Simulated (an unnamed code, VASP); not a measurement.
**One calculation of PtS2, two programs**

```xyz
3
Lattice="3.5526 -0.0266 0.0000 -1.7994 3.0900 0.0000 0.0000 0.0000 5.1227" Properties=species:S:1:pos:R:3 pbc="T T T"
Pt    0.0000    0.0000    0.0000
S    -0.0235    2.0511    1.2257
S     1.7768    1.0123    3.8970
```

Change from the starting cell: shear_xy strain -1.5%.

Alike in both runs: task single point; functional PBE; k mesh 12 × 12 × 6; occupations fermi-dirac, width 0.02 eV; no spin polarisation.

|  | VASP | unnamed code |
| --- | --- | --- |
| version | VASP 6.6.1 | unnamed code |
| potentials or method | VASP PAW PBE potentials, release 64 (Pt, S) | plane waves, PAW |
| plane-wave cutoff (eV) | 520 | 420 |
| valence electrons in the cell | 22 | 30 |

```csv
,VASP,unnamed code,unnamed code less VASP
pressure (GPa),3.2,3.7,+0.46
"traceless stress, the component that is largest in VASP (GPa)",1.04,1.04,+0.002
rms of the force components (eV/Å),0.013,0.032,+0.0185
```

Atom by atom the forces differ by 0.019 eV/Å (rms over components). VASP's potentials hold 22 valence electrons a cell and the unnamed code's 30, so a difference there can come from the potentials and not from the codes.

Spin-orbit coupling is off throughout.

Time and hardware:

- unnamed code: 19 s of wall time on 2 threads (processor not recorded), started by `dft run input.yaml --threads 2 --pin off --max-ram 2211MiB --backend cpu --events-out ev --progress --plain --runs-dir out`.

Each time is that of a single run on a host shared with other jobs, which can slow it. A time includes anything else that the run computed. The unnamed code was a development build.
